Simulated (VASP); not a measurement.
Wanted: the native input for a VASP 6.6.1 run.

| Property | Result |
| --- | --- |
| Task | relaxation of the atoms |
| Functional | PBE |
| Potentials or basis | VASP PAW PBE potentials, release 64 (Co, Si) |
| Cutoff | 520 eV |
| k mesh | 8 × 8 × 8 |
| Occupations | gaussian, width 0.1 eV |
| Spin | no spin polarisation |
| Dipole correction | no |
| Further INCAR settings | ALGO = Normal; EDIFF = 1e-06; IBRION = 2; EDIFFG = -0.01; NSW = 50 |

The structure of CoSi lies in POSCAR:

```
CoSi
1.0
    4.5177505234      0.0000000000      0.0000000000
    0.0000000000      4.5177505234      0.0000000000
    0.0000000000      0.0000000000      4.5177505234
Co Si
4 4
Direct
    0.1436093693      0.1436093693      0.1436093693
    0.3563906307      0.8563906307      0.6436093693
    0.6436093693      0.3563906307      0.8563906307
    0.8563906307      0.6436093693      0.3563906307
    0.8427832768      0.8427832768      0.8427832768
    0.6572167232      0.1572167232      0.3427832768
    0.3427832768      0.6572167232      0.1572167232
    0.1572167232      0.3427832768      0.6572167232
```

One way to write it, as run:

INCAR

```
PREC = Accurate
ENCUT = 520
EDIFF = 1E-6
ISMEAR = 0
SIGMA = 0.1
LREAL = False
LASPH = True
NELM = 60
ALGO = Normal
ISIF = 2
LWAVE = False
LCHARG = False
GGA = PE
IBRION = 2
NSW = 50
EDIFFG = -0.01
```

KPOINTS

```
regular mesh
0
Gamma
  8 8 8
```

Potentials or basis: VASP PAW PBE potentials, release 64 (Co, Si).

Command:

```bash
$ cat potpaw_PBE.64/Co/POTCAR potpaw_PBE.64/Si/POTCAR > POTCAR
$ mpirun -np 1 vasp_std > vasp.out
```

Results of the run:

```yaml
Energy_gained_by_relaxing: 0.2 meV/atom
Ionic_steps: 4
Pressure_after_relaxing: -11.1 GPa
Largest_force_after_relaxing: 0.008 eV/Å
Band_gap_on_the_k_mesh: zero (bands 26 and 27 overlap by 0.19 eV)
```

Wall time 2.3 min on 1 thread of Intel(R) Xeon(R) 6975P-C (Granite Rapids) (shared host), peak memory 0.26 GiB.
